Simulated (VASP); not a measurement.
Cl: single point with LDA

Cl:

```
Cl
1.0
     1.91716    1.10687    3.06856
    -1.91716    1.10687    3.06856
     0.00000   -2.21374    3.06856
Cl
1
Direct
  0.24571 0.24571 0.24571
```

```yaml
Program: VASP 6.6.1
Task: single point
Functional: LDA
Potentials_or_basis: VASP PAW LDA potentials, release 64 (Cl)
Cutoff: 500 eV
k_mesh: 6 × 6 × 6
Occupations: gaussian, width 0.1 eV
Spin: no spin polarisation
Dipole_correction: no
Further_INCAR_settings: ALGO = Normal; EDIFF = 1e-06; NBANDS = 10
```

The pressure is -5.1 GPa and the band gap on the k mesh is zero (an odd number of electrons rules out a gap without spin polarisation).

Stress tensor (GPa, compression positive):
```
-4.88  0.00  0.00
 0.00 -4.88  0.00
 0.00  0.00 -5.43
```

Levels at points of the mesh, in eV from the Fermi level:
```csv
k point,band 2,band 3,band 4,band 5,band 6,band 7
"(0.00, 0.00, 0.00)",0.25,0.25,0.28,7.04,13.43,13.43
"(0.50, 0.00, 0.00)",-1.56,0.07,0.08,9.40,12.12,13.03
"(0.50, 0.50, 0.00)",-1.39,-0.36,-0.31,8.99,10.31,13.76
"(0.50, 0.50, 0.50)",-1.58,0.03,0.03,9.37,12.27,13.03
```

Wall time 7.7 s on 1 thread of Intel(R) Xeon(R) Platinum 8375C CPU @ 2.90GHz (Ice Lake), on a shared host, peak memory 0.13 GiB.

Caveat: the cell stands under tension; the nearest neighbours stand farther apart than a usual bond; an odd number of electrons without spin polarisation forces a metal; a magnetic or distorted state may lie lower.
